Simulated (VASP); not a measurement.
# ZnSe (F-43m) in VASP: a series of runs, part 2 of 2

VASP 6.6.1. The steps go on from the part before.

### Step 4. Relaxation of cell and atoms, LDA, target pressure 40 GPa, at which the enthalpy is minimised

This run uses another cell than the first one, of 16.15 Å³/atom.

INCAR reads:

```
PREC = Accurate ; ENCUT = 500
EDIFF = 1E-7 ; ISMEAR = 0
SIGMA = 0.01 ; LREAL = F
LASPH = T ; NELM = 120
ALGO = Normal ; ISIF = 3
LWAVE = F ; LCHARG = F
IBRION = 2 ; NSW = 80
EDIFFG = -0.001 ; PSTRESS = 400.0
GGA_COMPAT = F ; NELMIN = 4
```

KPOINTS reads:

```
regular mesh
0
Gamma
  10 10 10
```

POSCAR reads:

```
ZnSe
1.0
    0.0000000000      2.5276046162      2.5276046162
    2.5276046162      0.0000000000      2.5276046162
    2.5276046162      2.5276046162      0.0000000000
Zn Se
1 1
Direct
    0.0000000000      0.0000000000      0.0000000000
    0.7500000000      0.7500000000      0.7500000000
```

Potentials or basis: VASP PAW LDA potentials, release 64 (Zn, Se).

Started as:

```bash
$ cat potpaw_LDA.64/Zn/POTCAR potpaw_LDA.64/Se/POTCAR > POTCAR
$ mpirun -np 1 vasp_std > vasp.out
```

OUTCAR:

```text
PREC = Accurate
   ENCUT = 500
   EDIFF = 1E-7
   ISMEAR = 0
   LREAL = F
   LASPH = T
   NELM = 120
   ISIF = 3
   IBRION = 2
   NSW = 80
   EDIFFG = -0.001
   PSTRESS = 400.0
   NELMIN = 4

 ion  position               nearest neighbor table
   1  0.000  0.000  0.000-   2 2.19   2 2.19   2 2.19   2 2.19
   2  0.750  0.750  0.750-   1 2.19   1 2.19   1 2.19   1 2.19

  LATTYP: Found a face centered cubic cell.
 ALAT       =     5.0552092324

  Lattice vectors:

 A1 = (   0.0000000000,   2.5276046162,   2.5276046162)
 A2 = (   2.5276046162,   0.0000000000,   2.5276046162)
 A3 = (   2.5276046162,   2.5276046162,   0.0000000000)

Analysis of symmetry for initial positions (statically):
=====================================================================
 Subroutine PRICEL returns:
 Original cell was already a primitive cell.

 Routine SETGRP: Setting up the symmetry group for a
 face centered cubic supercell.

 Subroutine GETGRP returns: Found 24 space group operations
 (whereof 24 operations were pure point group operations)
 out of a pool of 48 trial point group operations.

The static configuration has the point symmetry T_d .

Analysis of symmetry for dynamics (positions and initial velocities):
=====================================================================
 Subroutine PRICEL returns:
 Original cell was already a primitive cell.

 Routine SETGRP: Setting up the symmetry group for a
 face centered cubic supercell.

 Subroutine GETGRP returns: Found 24 space group operations
 (whereof 24 operations were pure point group operations)
 out of a pool of 48 trial point group operations.

The dynamic configuration has the point symmetry T_d .

 Subroutine INISYM returns: Found 24 space group operations
 (whereof 24 operations are pure point group operations),
 and found     1 'primitive' translations

----------------------------------------------------------------------------------------

                                     Primitive cell

  volume of cell :      32.2966

  direct lattice vectors                    reciprocal lattice vectors
     0.000000000  2.527604616  2.527604616    -0.197815749  0.197815749  0.197815749
     2.527604616  0.000000000  2.527604616     0.197815749 -0.197815749  0.197815749
     2.527604616  2.527604616  0.000000000     0.197815749  0.197815749 -0.197815749

  length of vectors
     3.574572729  3.574572729  3.574572729     0.342626928  0.342626928  0.342626928

  position of ions in fractional coordinates (direct lattice)
     0.000000000  0.000000000  0.000000000
     0.750000000  0.750000000  0.750000000

  ion indices of the primitive-cell ions
   primitive index   ion index
                 1           1
                 2           2

----------------------------------------------------------------------------------------

 KPOINTS: regular mesh

Automatic generation of k-mesh.
 Grid dimensions read from file:
 generate k-points for:   10   10   10

 Generating k-lattice:

  Cartesian coordinates                     Fractional coordinates (reciprocal lattice)
[... 44 lines left out ...]
   total plane-waves  NPLWV =  21952
   dimension x,y,z NGX =    28 NGY =   28 NGZ =   28
   dimension x,y,z NGXF=    56 NGYF=   56 NGZF=   56
   ions per type =               1   1
   NGX,Y,Z   is equivalent  to a cutoff of  13.02, 13.02, 13.02 a.u.
   NGXF,Y,Z  is equivalent  to a cutoff of  26.04, 26.04, 26.04 a.u.
 SYSTEM =  unknown system
   PREC   = accura    normal or accurate (medium, high low for compatibility)
   ISTART =      0    job   : 0-new  1-cont  2-samecut
   ICHARG =      2    charge: 1-file 2-atom 10-const
   ISPIN  =      1    spin polarized calculation?
   LNONCOLLINEAR =      F non collinear calculations
   LSORBIT =      F    spin-orbit coupling
   LASPH  =      T    aspherical Exc in radial PAW
   ENCUT  =  500.0 eV  36.75 Ry    6.06 a.u.   6.52  6.52  6.52*2*pi/ulx,y,z
   NELM   =    120;   NELMIN=  4; NELMDL= -5     # of ELM steps
   EDIFF  = 0.1E-06   stopping-criterion for ELM
   LREAL  =      F    real-space projection
   EDIFFG = -.1E-02   stopping-criterion for IOM
   NSW    =     80    number of steps for IOM
   IBRION =      2    ionic relax: 0-MD 1-quasi-New 2-CG
   NFREE  =      1    steps in history (QN), initial steepest desc. (CG)
   ISIF   =      3    stress and relaxation
   ISYM   =      2    0-nonsym 1-usesym 2-fastsym
   POTIM  = 0.5000    time-step for ionic-motion
   TEBEG  =    0.0;   TEEND  =   0.0 temperature during run
   PSTRESS=  400.0 pullay stress
   NELECT =      18.0000    total number of electrons
   NUPDOWN=      -1.0000    fix difference up-down
   EMIN   =  10.00;   EMAX   =-10.00  energy-range for DOS
   EFERMI =   0.00;   METHOD = LEGACY
   ISMEAR =     0;   SIGMA  =   0.01  broadening in eV -4-tet -1-fermi 0-gaus
   EFERMI_NEDOS =   21; number of points for ismear=-14 and -15
   IALGO  =     38    algorithm
   IMIX   =      4    mixing-type and parameters
     AMIX     =   0.40;   BMIX     =  1.00
     AMIX_MAG =   1.60;   BMIX_MAG =  1.00
  volume/ion in A,a.u.               =      16.15       108.97
  Fermi-wavevector in a.u.,A,eV,Ry     =   1.347245  2.545924 24.695508  1.815069
  Thomas-Fermi vector in A             =   2.475011
   LORBIT       =      0    0 simple, 1 ext, 2 COOP (PROOUT), +10 PAW based schemes
   GGA     = CA    functional components
   LHFCALC =     F    Hartree Fock is set to
   AEXX    =    0.0000 exact exchange contribution
   IVDW    =     0    specifies the selected vdW correction
   LEPSILON=     F    determine dielectric tensor
   LRPA    =     F    only Hartree local field effects (RPA)
 conjugate gradient relaxation of ions
 non-spin polarized calculation
 Gauss-broadening in eV      SIGMA  =   0.01
  energy-cutoff  :      500.00
  volume of cell :       32.30
 maximum number of plane-waves:       869
 NGX is ok and might be reduce to    28

--------------------------------------- Ionic step        1  -------------------------------------------

 number of electron      18.0000013 magnetization

 Free energy of the ion-electron system (eV)
  ---------------------------------------------------
  ext. energy  EPLUGINS =         0.00000000
  ---------------------------------------------------
  free energy    TOTEN  =        -6.28857491 eV

  energy without entropy =       -6.28857491  energy(sigma->0) =       -6.28857491

------------------------ aborting loop because EDIFF is reached ----------------------------------------

  FORCE on cell =-STRESS in cart. coord.  units (eV):
  Direction    XX          YY          ZZ          XY          YZ          ZX
  --------------------------------------------------------------------------------------
  -------------------------------------------------------------------------------------
  Total        8.3030271      8.3030271      8.3030271      0.0000000      0.0000000      0.0000000
  in kB      411.8979447    411.8979447    411.8979447      0.0000000      0.0000000      0.0000000
  external PRESSURE =      11.8979447 kB  Pullay stress =     400.0000000 kB
[... 63 lines left out ...]
--------------------------------------- Ionic step        3  -------------------------------------------

 number of electron      18.0000011 magnetization

 Free energy of the ion-electron system (eV)
  ---------------------------------------------------
  ext. energy  EPLUGINS =         0.00000000
  ---------------------------------------------------
  free energy    TOTEN  =        -6.33101183 eV

  energy without entropy =       -6.33101183  energy(sigma->0) =       -6.33101183

 E-fermi :   5.2069     XC(G=0): -11.2858

 val. band max:        5.1604653802   @ k =   0.0000   0.0000   0.0000
 cond. band min:       7.0262611160   @ k =   0.5000   0.5000   0.0000
 fundamental gap:      1.8657957358
 Fermi energy:         5.2068657380

 k-point     1 :       0.0000    0.0000    0.0000
  band No.  band energies     occupation
      1     -10.9539      2.00000
      2      -3.3962      2.00000
      3      -3.3962      2.00000
      4      -3.3962      2.00000
      5      -2.6650      2.00000
      6      -2.6650      2.00000
      7       5.1605      2.00000
      8       5.1605      2.00000
      9       5.1605      2.00000
     10       7.7670      0.00000
     11      10.5570      0.00000
     12      10.5570      0.00000
     13      10.5570      0.00000
[... 354 lines left out ...]
  band No.  band energies     occupation
      1      -9.4065      2.00000
      2      -3.6163      2.00000
      3      -3.0374      2.00000
      4      -3.0352      2.00000
      5      -2.6598      2.00000
      6      -2.5853      2.00000
      7      -0.0796      2.00000
      8       1.7676      2.00000
      9       2.1207      2.00000
     10       7.8611      0.00000
     11       9.1759      0.00000
     12      14.7034      0.00000
     13      15.4306      0.00000

 [... further k-points ...]
[... 5 lines left out ...]
  --------------------------------------------------------------------------------------
  -------------------------------------------------------------------------------------
  Total        8.1033202      8.1033202      8.1033202      0.0000000      0.0000000      0.0000000
  in kB      399.9166995    399.9166995    399.9166995      0.0000000      0.0000000      0.0000000
  external PRESSURE =      -0.0833005 kB  Pullay stress =     400.0000000 kB
[... 21 lines left out ...]
  energy  without entropy=       -6.3310118268  energy(sigma->0) =       -6.33101183

  enthalpy is  TOTEN    =         1.7739962097 eV   P V=        8.1050080365

 reached required accuracy - stopping structural energy minimisation
```

CONTCAR:

```text
ZnSe
   1.00000000000000
     0.0000000000000000    2.5319668484066038    2.5319668484066038
     2.5319668484066038    0.0000000000000000    2.5319668484066038
     2.5319668484066038    2.5319668484066038    0.0000000000000000
  Zn              Se
     1     1
Direct
     0.0000000000000000    0.0000000000000000    0.0000000000000000
     0.7500000000000000    0.7500000000000000    0.7500000000000000

  0.00000000E+00  0.00000000E+00  0.00000000E+00
  0.00000000E+00  0.00000000E+00  0.00000000E+00
```

It took 95 s on 1 thread of Intel Xeon 8481C, shared host; peak memory 0.16 GiB.

Results:

- Free energy: -6.3310 eV
- Relaxed volume: 16.23 Å³/atom
- Relaxed cell: a = 3.581 Å, b = 3.581 Å, c = 3.581 Å, α = 60.00°, β = 60.00°, γ = 60.00°
- Space group after relaxing (to 0.1 Å): F-43m (No. 216)
- Energy change on relaxing (the run minimises the enthalpy): -21.2 meV/atom
- Ionic steps: 3
- Pressure after relaxing: 40.0 GPa
- Band gap on the k mesh: 1.87 eV (least direct gap 2.61 eV)

The path:
```
step  energy change (eV)  largest force (eV/Å)  pressure (GPa)  volume (Å³)
   1              0.0000                0.0000           41.19        32.30
   2             -0.1380                0.0000           37.27        32.86
   3             -0.0424                0.0000           39.99        32.46
```

Final structure:
```xyz
2
Lattice="0.0000 2.5320 2.5320 2.5320 0.0000 2.5320 2.5320 2.5320 0.0000" Properties=species:S:1:pos:R:3 pbc="T T T"
Zn    0.0000    0.0000    0.0000
Se    3.7979    3.7979    3.7979
```

Caveat: the cell is relaxed towards a set pressure, so the run minimises the enthalpy, not the energy. A k mesh can miss the band edges.

### Step 5. Summary

| task | cell | k mesh | gap on the mesh (eV) | pressure (GPa) |
| --- | --- | --- | --- | --- |
| single point | a = 3.858 Å, angles 60.0°, 2 atoms | 8 × 8 × 8 | 1.55 | 5.5 |
| single point | a = 3.687 Å, angles 60.0°, 2 atoms | 10 × 10 × 10 | 2.15 | 22.8 |
| relaxation of cell and atoms | relaxed to 40 GPa from a = 3.575 Å, angles 60.0°, 2 atoms | 10 × 10 × 10 | 1.87 | 40.0 |

Alike in all rows: level LDA; potentials or basis VASP PAW LDA potentials, release 64 (Zn, Se); no spin polarisation; cutoff (eV) 500; smearing gaussian 0.01 eV.

Caveats: the cell stands under pressure (at least some runs); the cell is relaxed towards a set pressure, so the run minimises the enthalpy, not the energy (at least some runs).

Absolute energies hang on the potentials; compare differences alone.
